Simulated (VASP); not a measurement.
Write the native input for VASP 6.6.1 that does the following.

| Quantity | Value |
| --- | --- |
| Task | single point |
| Functional | r2SCAN |
| Potentials or basis | VASP PAW PBE potentials, release 64 (Au) |
| Cutoff | 550 eV |
| k mesh | 17 × 17 × 17 |
| Occupations | fermi-dirac, width 0.1 eV |
| Spin | no spin polarisation |
| Dipole correction | no |
| Further INCAR settings | ALGO = Normal; EDIFF = 1e-06; NBANDS = 12 |

The system is Au.

```
Au
1.0
     0.00000    2.07222    2.07222
     2.07222    0.00000    2.07222
     2.07222    2.07222    0.00000
Au
1
Direct
  0.00000 0.00000 0.00000
```

The input as run:

POSCAR

```
Au
1.0
    0.0000000000      2.0722194591      2.0722194591
    2.0722194591      0.0000000000      2.0722194591
    2.0722194591      2.0722194591      0.0000000000
Au
1
Direct
    0.0000000000      0.0000000000      0.0000000000
```

INCAR.step1

```
PREC     = Accurate       # precision mode
ENCUT    = 550            # plane-wave cutoff, eV
ISMEAR   = -1             # smearing method
SIGMA    = 0.1            # smearing width, eV
LREAL    = False          # projectors in reciprocal space
LASPH    = True           # aspherical terms in the spheres
NELM     = 120            # most SCF steps
NBANDS   = 12             # bands
GGA      = PE             # functional
ALGO     = Normal         # electronic algorithm
EDIFF    = 1E-5           # SCF threshold, eV
LWAVE    = True           # write WAVECAR
LCHARG   = False          # write CHGCAR
GGA_COMPAT= False
```

INCAR.step2

```
PREC     = Accurate       # precision mode
ENCUT    = 550            # plane-wave cutoff, eV
EDIFF    = 1E-6           # SCF threshold, eV
ISMEAR   = -1             # smearing method
SIGMA    = 0.1            # smearing width, eV
LREAL    = False          # projectors in reciprocal space
LASPH    = True           # aspherical terms in the spheres
NELM     = 120            # most SCF steps
ALGO     = Normal         # electronic algorithm
ISIF     = 2              # what is computed and relaxed
LWAVE    = False          # write WAVECAR
LCHARG   = False          # write CHGCAR
METAGGA  = R2SCAN         # meta-GGA
LMIXTAU  = True         
NBANDS   = 12             # bands
ISTART   = 1            
GGA_COMPAT= False
```

KPOINTS

```
Automatic mesh
0
Gamma
  17 17 17
```

Potentials or basis: VASP PAW PBE potentials, release 64 (Au).

Command:

```bash
$ cat potpaw_PBE.64/Au/POTCAR > POTCAR
$ cp INCAR.step1 INCAR
$ mpirun -np 1 vasp_std > vasp.out
$ cp INCAR.step2 INCAR
$ mpirun -np 1 vasp_std > vasp.out
```

Results of the run:

- Pressure: -1.9 GPa
- Band gap on the k mesh: zero (an odd number of electrons rules out a gap without spin polarisation)

Caveat: the PAW data sets were made with another functional, which shifts forces and pressure a little; spin-orbit coupling is left out, which moves the levels of the heavy elements.

Run time: 3.1 min on 1 thread of Intel(R) Xeon(R) Processor (Emerald Rapids) (shared host), peak memory 0.17 GiB.
